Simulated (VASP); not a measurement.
Crystal: AlB2As3.

```
CELL_PARAMETERS angstrom
3.66254 0.00000 0.00000
-1.83127 3.17185 0.00000
0.00000 0.00000 9.03498
ATOMIC_POSITIONS crystal
Al 0.00000 0.00000 0.00000
B 0.33333 0.66667 0.66867
B 0.66667 0.33333 0.33133
As 0.33333 0.66667 0.16576
As 0.66667 0.33333 0.83424
As 0.00000 0.00000 0.50000
```

The cell was generated, and may not be a known phase.

| Item | Value |
| --- | --- |
| Program | VASP 6.6.1 |
| Task | relaxation of cell and atoms |
| Functional | PBE |
| Potentials or basis | VASP PAW PBE potentials, release 64 (Al, B, As) |
| Cutoff | 600 eV |
| k mesh | 6 × 6 × 2 |
| Occupations | gaussian, width 0.1 eV |
| Spin | no spin polarisation |

At the start: pressure -11.4 GPa; volume 17.49 Å³/atom.

How do energy, volume and symmetry change on relaxing?

Over 15 steps the energy falls by 371.8 meV/atom and the volume is 14.83 Å³/atom (-15.2 %); space group P-3m1 (No. 164, to 0.1 Å) before and after.

The path:
| step | energy change (eV) | largest force (eV/Å) | pressure (GPa) | volume (Å³) |
| --- | --- | --- | --- | --- |
| 1 | 0.0000 | 1.8787 | -11.42 | 104.96 |
| 2 | -1.0907 | 2.4950 | 1.12 | 87.13 |
| 3 | -1.1174 | 2.5784 | 5.03 | 84.12 |
| 4 | -1.6679 | 0.9971 | 7.01 | 82.05 |
| 5 | -1.7249 | 0.2506 | 9.12 | 81.14 |
| 6 | -2.0973 | 0.0186 | -2.85 | 90.51 |
| 7 | -2.0974 | 0.0215 | -2.73 | 90.38 |
| 8 | -2.2219 | 0.1547 | -0.57 | 88.85 |
| 9 | -2.2258 | 0.1747 | -0.13 | 88.57 |
| 10 | -2.2259 | 0.1767 | -0.07 | 88.54 |
| 11 | -2.2285 | 0.0761 | 0.38 | 88.36 |
| 12 | -2.2288 | 0.0610 | 0.58 | 88.28 |
| 13 | -2.2305 | 0.0492 | 0.08 | 88.80 |
| 14 | -2.2306 | 0.0455 | -0.08 | 88.97 |
| 15 | -2.2310 | 0.0302 | -0.09 | 88.98 |

Final structure:
```yaml
crystal:
  lattice:
    - [3.32944, 0.00000, 0.00000]
    - [-1.66472, 2.88338, 0.00000]
    - [0.00000, 0.00000, 9.26902]
  atoms:
    - { symbol: Al, position: [0.00000, 0.00000, 0.00000] }
    - { symbol: B, position: [0.33333, 0.66667, 0.66782] }
    - { symbol: B, position: [0.66667, 0.33333, 0.33218] }
    - { symbol: As, position: [0.33333, 0.66667, 0.22685] }
    - { symbol: As, position: [0.66667, 0.33333, 0.77315] }
    - { symbol: As, position: [0.00000, 0.00000, 0.50000] }
```

Caveat: the volume moved by over 15 % at a fixed basis, so the end points are rough.

The PBE cell relaxation behind this (6 atoms in its input) took 8.3 min on one MPI rank of AMD EPYC 7571. Command: `mpirun -np 1 vasp_std > vasp.out`. The host was shared, so the time is rough.
